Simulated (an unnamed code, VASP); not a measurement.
# Two plane-wave programs on Fe

```xyz
1
Lattice="-1.3239 1.3239 1.3239 1.3239 -1.3239 1.3239 1.3239 1.3239 -1.3239" Properties=species:S:1:pos:R:3 pbc="T T T"
Fe    0.0000    0.0000    0.0000
```

Change from the starting cell: strain -0.080 along x and y, -0.080 along z, atoms carried along.

Alike in both runs: task single point; functional PBEsol; k mesh 24 × 24 × 24; occupations gaussian, width 0.15 eV; collinear spin.

|  | VASP | unnamed code |
| --- | --- | --- |
| version | VASP 6.6.1 | unnamed code |
| potentials or method | VASP PAW PBE potentials, release 64 (Fe) | scalar-relativistic, plane waves, PAW |
| plane-wave cutoff (eV) | 520 | 420 |
| valence electrons in the cell | 8 | 16 |

```csv
,VASP,unnamed code,unnamed code less VASP
gap on the k mesh at the Fermi level (eV),none,none,-
pressure (GPa),48.9,49.3,+0.37
net moment per atom (μB),1.83,1.82,-0.008
size of the moment on the site where the two differ most (μB),1.79,1.82,+0.033
```

VASP's potentials were made for PBE, not for PBEsol. Site moments also hang on the region over which each program counts them. A gap of «none» marks a metal or a gap that the smearing closes. Both programs put the cell under a high pressure, so it lies far from rest at this level. The functional is the same, so the differences come from potentials, cutoffs and numerics. VASP's potentials hold 8 valence electrons a cell and the unnamed code's 16, so a difference there can come from the potentials and not from the codes.

Cost of the runs:

|  | VASP | unnamed code |
| --- | --- | --- |
| wall time | not given | 9.7 s |
| run on | 1 core | 1 thread |
| processor | Intel Xeon Platinum 8259CL (Skylake/Cascade Lake) | Arm Neoverse V2 |
| launch command | `mpirun -np 1 vasp_std > vasp.out` | `dft run input.yaml --threads 1 --pin off --max-ram 2560MiB --backend cpu --events-out ev --progress --plain --runs-dir out` |

Each run was timed once on a host shared with other jobs, which can slow it. A run may also have computed things that aren't shown. The unnamed code was a development build.
